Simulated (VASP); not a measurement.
Wanted: the native input for a VASP 6.6.1 run.

| Item | Value |
| --- | --- |
| Task | single point |
| Functional | PBE |
| Potentials or basis | VASP PAW PBE potentials, release 64 (Al, N) |
| Cutoff | 520 eV |
| k mesh | 5 × 5 × 1 |
| Occupations | gaussian, width 0.1 eV |
| Spin | no spin polarisation |
| Dipole correction | yes |
| Further INCAR settings | ALGO = Normal; EDIFF = 1e-06; NBANDS = 36 |

The structure of Al6N lies in POSCAR:

```
Al6N
1.0
    5.7143028096      0.0000000000      0.0000000000
    0.0000000000      5.7143028096      0.0000000000
    0.0000000000      0.0000000000     22.1750227687
Al N
12 2
Direct
    0.2500000000      0.2500000000      0.1803831293
    0.2500000000      0.7500000000      0.1803831293
    0.7500000000      0.2500000000      0.1803831293
    0.7500000000      0.7500000000      0.1803831293
    0.0000000000      0.0000000000      0.2744094920
    0.0000000000      0.5000000000      0.2744094920
    0.5000000000      0.0000000000      0.2744094920
    0.5000000000      0.5000000000      0.2744094920
    0.2500000000      0.2500000000      0.3686590473
    0.2500000000      0.7500000000      0.3686590473
    0.7500000000      0.2500000000      0.3686590473
    0.7500000000      0.7500000000      0.3686590473
    0.4125002618      0.5000000000      0.4191663236
    0.5874997382      0.5000000000      0.4191663236
```

These files were run (other wordings do the same):

INCAR

```
SYSTEM = Al6N
PREC     = Accurate       ! precision mode
ENCUT    = 520            ! plane-wave cutoff, eV
EDIFF    = 1E-6           ! SCF threshold, eV
ISMEAR   = 0              ! smearing method
SIGMA    = 0.1            ! smearing width, eV
LREAL    = .False.        ! projectors in reciprocal space
LASPH    = .True.         ! aspherical terms in the spheres
NELM     = 80             ! most SCF steps
ALGO     = Normal         ! electronic algorithm
ISIF     = 2              ! what is computed and relaxed
LWAVE    = .False.        ! write WAVECAR
LCHARG   = .False.        ! write CHGCAR
LDIPOL   = .True.       
IDIPOL   = 3            
DIPOL    = 0.5 0.5 0.295
GGA      = PE             ! functional
NBANDS   = 36             ! bands
```

KPOINTS

```
Automatic mesh
0
Gamma
  5 5 1
  0 0 0
```

Potentials or basis: VASP PAW PBE potentials, release 64 (Al, N).

Run with:

```bash
$ cat potpaw_PBE.64/Al/POTCAR potpaw_PBE.64/N/POTCAR > POTCAR
$ mpirun -np 1 vasp_std > vasp.out
```

Results of the run:

| Item | Value |
| --- | --- |
| Largest force | 40.100 eV/Å |
| Band gap on the k mesh | zero (bands 23 and 24 overlap by 0.62 eV) |

Caveat: the standard files for N, O and F lose accuracy on very short bonds.

Wall time 11 min on 1 thread of Intel(R) Xeon(R) Platinum 8259CL CPU @ 2.50GHz (Skylake/Cascade Lake), on a shared host, peak memory 0.71 GiB.
